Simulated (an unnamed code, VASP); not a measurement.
# One calculation of InSb, two programs

```
In Sb
1.0
     0.00000    3.23910    3.23910
     3.23910    0.00000    3.23910
     3.23910    3.23910    0.00000
In Sb
1 1
Direct
  0.00000 0.00000 0.00000
  0.75000 0.75000 0.75000
```

Alike in both runs: task relaxation of cell and atoms; functional r2SCAN; k mesh 12 × 12 × 12; occupations tetrahedron; no spin polarisation.

|  | VASP | unnamed code |
| --- | --- | --- |
| version | VASP 6.6.1 | unnamed code |
| potentials or method | VASP PAW PBE potentials, release 64 (In_d, Sb) | PAW with the unnamed code's default frozen-core files, scalar-relativistic |
| plane-wave cutoff (eV) | 550 | 500 |
| valence electrons in the cell | 18 | 28 |

|  | VASP | unnamed code | unnamed code less VASP |
| --- | --- | --- | --- |
| gap on the k mesh at the Fermi level, each at its own relaxed structure (eV) | 0.02 | 0.03 | +0.004 |
| relaxed volume (Å³/atom) | 35.22 | 35.21 | -0.009 |
| relaxed length of the cell vector where the two differ most in proportion (Å) | 4.636 | 4.635 | -0.0004 |

VASP's potentials were made for PBE, not for r2SCAN. VASP's potentials hold 18 valence electrons a cell and the unnamed code's 28, so a difference there can come from the potentials and not from the codes. The unnamed code's warnings: band table not solved further, forces under tetrahedra, tetrahedron derivatives may miss energy slope.

Neither program's run includes spin-orbit coupling.

Run times:

|  | VASP | unnamed code |
| --- | --- | --- |
| wall time | not given | 174 s |
| run on | 1 core | 1 thread |
| processor | AMD EPYC 9755 | Arm Neoverse V1 |
| launch command | `mpirun -np 1 vasp_std > vasp.out` | `dft run input.yaml --threads 1 --pin off --max-ram 2560MiB --backend cpu --events-out ev --progress --plain --runs-dir out` |

Each run was timed once on a shared host, so it is rough. The unnamed code's time covers its whole relaxation, of 5 steps. The unnamed code was a development build. These times show the scale of the cost.
